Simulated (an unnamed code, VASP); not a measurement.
# One calculation of CaH4, two programs

INCAR

```
SYSTEM = CaH4
ALGO = Normal
EDIFF = 1E-6
ENCUT = 520
GGA = PE
ISIF = 2
ISMEAR = 0
LASPH = .TRUE.
LCHARG = .FALSE.
LREAL = .FALSE.
LWAVE = .FALSE.
NBANDS = 15
NELM = 100
PREC = Accurate
SIGMA = 0.1
```

File KPOINTS:

```
k-points
0
G
  4 4 6
  0 0 0
```

File POSCAR:

```
CaH4
1.0
    2.8440285700     -2.6693588600      0.0000000000
    2.8440285700      2.6693588600      0.0000000000
   -0.0542843300      0.0000000000      2.9647567800
Ca H
1 4
Direct
    0.5000000000      0.5000000000      0.0000000000
    0.0000000000      0.5000000000      0.5000000000
    0.5000000000      0.0000000000      0.5000000000
    0.2726212800      0.7273787200      0.5000000000
    0.7273787200      0.2726212800      0.5000000000
```

Input for the unnamed code:

```yaml
crystal:
  lattice:
    - [2.84402857, -2.66935886, 0.0]
    - [2.84402857, 2.66935886, 0.0]
    - [-0.05428433, 0.0, 2.96475678]
  atoms:
    - { symbol: Ca, position: [0.5, 0.5, 0.0] }
    - { symbol: H, position: [0.0, 0.5, 0.5] }
    - { symbol: H, position: [0.5, 0.0, 0.5] }
    - { symbol: H, position: [0.27262128, 0.72737872, 0.5] }
    - { symbol: H, position: [0.72737872, 0.27262128, 0.5] }
basis:
  ecutwfc: 420
kpoints:
  mp_grid: { grid: [4, 4, 6] }
hamiltonian:
  xc: pbe
scf:
  occupations: { method: gaussian, width: 0.1 }
  lower_state_search: "off"
output:
  forces: true
  stress: true
  eigenvalues: true
```

Alike in both runs: task single point; functional PBE; k mesh 4 × 4 × 6; occupations gaussian, width 0.1 eV; no spin polarisation.

|  | VASP | unnamed code |
| --- | --- | --- |
| version | VASP 6.6.1 | unnamed code |
| potentials or method | VASP PAW PBE potentials, release 64 (Ca_sv, H) | scalar-relativistic, plane waves, PAW |
| plane-wave cutoff (eV) | 520 | 420 |
| valence electrons in the cell | 14 | 14 |

VASP gave:

* gap on the k mesh at the Fermi level (eV): none
* pressure (GPa): 11.2
* traceless stress, the component that is largest in VASP (GPa): 14.56
* rms of the force components (eV/Å): 0.574

Question: What did the unnamed code give for the same quantities?

Answer: gap on the k mesh at the Fermi level (eV): none; pressure (GPa): 11.1; traceless stress, the component that is largest in VASP (GPa): 14.37; rms of the force components (eV/Å): 0.566.

Atom by atom the forces differ by 0.008 eV/Å (rms over components). A gap of «none» marks a metal or a gap that the smearing closes. With one functional, cell and mesh, what is left measures potentials, basis and numerics.

The k mesh is coarse, so the values compare programs but aren't converged.

Run times:

|  | unnamed code | VASP |
| --- | --- | --- |
| wall time | 1.6 s | not given |
| run on | 1 thread | 1 core |
| processor | Intel Xeon at 2.7 GHz | Intel Xeon 6975P-C (Granite Rapids) |
| launch command | `dft run input.yaml --threads 1 --pin off --max-ram 2560MiB --backend cpu --events-out ev --progress --plain --runs-dir out` | `mpirun -np 1 vasp_std > vasp.out` |

Each time is that of a single run on a host shared with other jobs, which can slow it. A run may also have computed things that aren't shown. The unnamed code was a development build.
